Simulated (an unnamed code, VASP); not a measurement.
One calculation of TiIn5, two programs

```
CELL_PARAMETERS angstrom
6.01379 0.00000 0.00000
-3.00690 5.20810 0.00000
0.00000 0.00000 5.52673
ATOMIC_POSITIONS crystal
Ti 0.00000 0.00000 0.50000
In 0.66667 0.33333 0.50000
In 0.31656 0.00000 0.00000
In 0.68344 0.68344 0.00000
In 0.00000 0.31656 0.00000
In 0.33333 0.66667 0.50000
```

Change from the starting cell: species swapped into the Mg5Cu type (P-62m, No. 189).

Alike in both runs: task relaxation of cell and atoms; functional PBE; k mesh 3 × 3 × 4; occupations gaussian, width 0.1 eV; no spin polarisation.

|  | VASP | unnamed code |
| --- | --- | --- |
| version | VASP 6.6.1 | unnamed code |
| potentials or method | VASP PAW PBE potentials, release 64 (Ti_sv, In_d), cutoff 600 eV | scalar-relativistic, plane waves, PAW |
| valence electrons in the cell | 77 | 77 |

```csv
,VASP,unnamed code,unnamed code less VASP
"gap on the k mesh at the Fermi level, each at its own relaxed structure (eV)",none,none,-
relaxed volume (Å³/atom),24.33,24.32,-0.012
relaxed cell length with the largest relative difference (Å),5.724,5.698,-0.0258
```

A gap of «none» marks a metal or a gap that the smearing closes.

The k mesh is coarse, so the values compare programs but aren't converged. Noted on VASP's run: the volume moved by over 15 %.

How long it took:

|  | VASP | unnamed code |
| --- | --- | --- |
| wall time | not given | 26 s |
| run on | 1 core | 1 thread |
| processor | Intel Xeon 8259CL | Intel Xeon 6975P-C (Granite Rapids) |
| launch command | `mpirun -np 1 vasp_std > vasp.out` | `dft run input.yaml --threads 1 --pin off --max-ram 2560MiB --backend cpu --events-out ev --progress --plain --runs-dir out` |

Each time is that of a single run on a host shared with other jobs, which can slow it. The unnamed code's time covers its whole relaxation, of 9 steps. The unnamed code was a development build.
